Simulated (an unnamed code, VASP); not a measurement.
**One calculation of AlN, two programs**

Contents of INCAR:

```
SYSTEM = AlN
PREC = Accurate
ENCUT = 520
EDIFF = 1E-6
ISMEAR = -1
SIGMA = 0.02
LREAL = .FALSE.
LASPH = .TRUE.
NELM = 80
ALGO = Normal
ISIF = 2
LWAVE = .FALSE.
LCHARG = .FALSE.
GGA = PS
NBANDS = 16
```

The input KPOINTS:

```
Automatic mesh
0
G
  11 11 6
  0 0 0
```

POSCAR

```
AlN
1.0
    3.1110021516      0.0311100215      0.0311100215
   -1.5285590069      2.6786518837      0.0113870582
    0.0497800000      0.0497800000      4.9780000000
Al N
2 2
Direct
    0.3333333333      0.6666666667      0.0000000000
    0.6666666667      0.3333333333      0.5000000000
    0.3333333333      0.6666666667      0.3850000000
    0.6666666667      0.3333333333      0.8850000000
```

Input for the unnamed code:

```yaml
crystal:
  lattice:
    - [3.1110021516, 0.0311100215, 0.0311100215]
    - [-1.5285590069, 2.6786518837, 0.0113870582]
    - [0.04978, 0.04978, 4.978]
  atoms:
    - { symbol: Al, position: [0.3333333333, 0.6666666667, 0.0] }
    - { symbol: Al, position: [0.6666666667, 0.3333333333, 0.5] }
    - { symbol: "N", position: [0.3333333333, 0.6666666667, 0.385] }
    - { symbol: "N", position: [0.6666666667, 0.3333333333, 0.885] }
kpoints:
  mp_grid: { grid: [11, 11, 6] }
  band_path:
    path:
      - [0.0, 0.0, 0.0]
      - [0.0, -0.5, 0.0]
      - [0.0, 0.0, 0.5]
      - [0.0, 0.0, 0.0]
      - [-0.5, 0.0, 0.0]
      - [-0.5, 0.5, -0.5]
      - [0.0, 0.0, 0.0]
      - [-0.5, 0.0, -0.5]
      - [-0.5, 0.5, 0.0]
    npoints: 5
scf:
  occupations: { method: fermi_dirac, width: 0.02 }
hamiltonian:
  xc: pbesol
  pseudopotentials: { kind: all_electron, lapw: { basis_error: 0.001 } }
output:
  forces: true
  stress: true
  eigenvalues: true
```

Change from the starting cell: equal xy, yz and zx shear strains of +2 %.

Alike in both runs: task single point; functional PBEsol; k mesh 11 × 11 × 6; occupations fermi-dirac, width 0.02 eV; no spin polarisation.

|  | VASP | unnamed code |
| --- | --- | --- |
| version | VASP 6.6.1 | unnamed code |
| potentials or method | VASP PAW PBE potentials, release 64 (Al, N), cutoff 520 eV | all-electron LAPW, scalar-relativistic |

```csv
,VASP,unnamed code,unnamed code less VASP
gap on the k mesh at the Fermi level (eV),4.06,4.06,-0.005
pressure (GPa),0.6,0.5,-0.08
"traceless stress, the component that is largest in VASP (GPa)",-3.60,-3.56,+0.042
rms of the force components (eV/Å),0.178,0.175,-0.0024
```

VASP's potentials were made for PBE, not for PBEsol. Atom by atom the forces differ by 0.003 eV/Å (rms over components). The unnamed code ran all-electron here, and VASP with PAW potentials.

How long it took:

- unnamed code: 104 s of wall time on 1 thread of an Intel Xeon 6975P-C (Granite Rapids), started by `dft run input.yaml --threads 1 --pin off --max-ram 6144MiB --backend cpu --events-out ev --progress --plain --runs-dir out`.

Each time is that of a single run on a shared host, so it is rough. A run may also have computed things that aren't shown. The unnamed code was a development build.
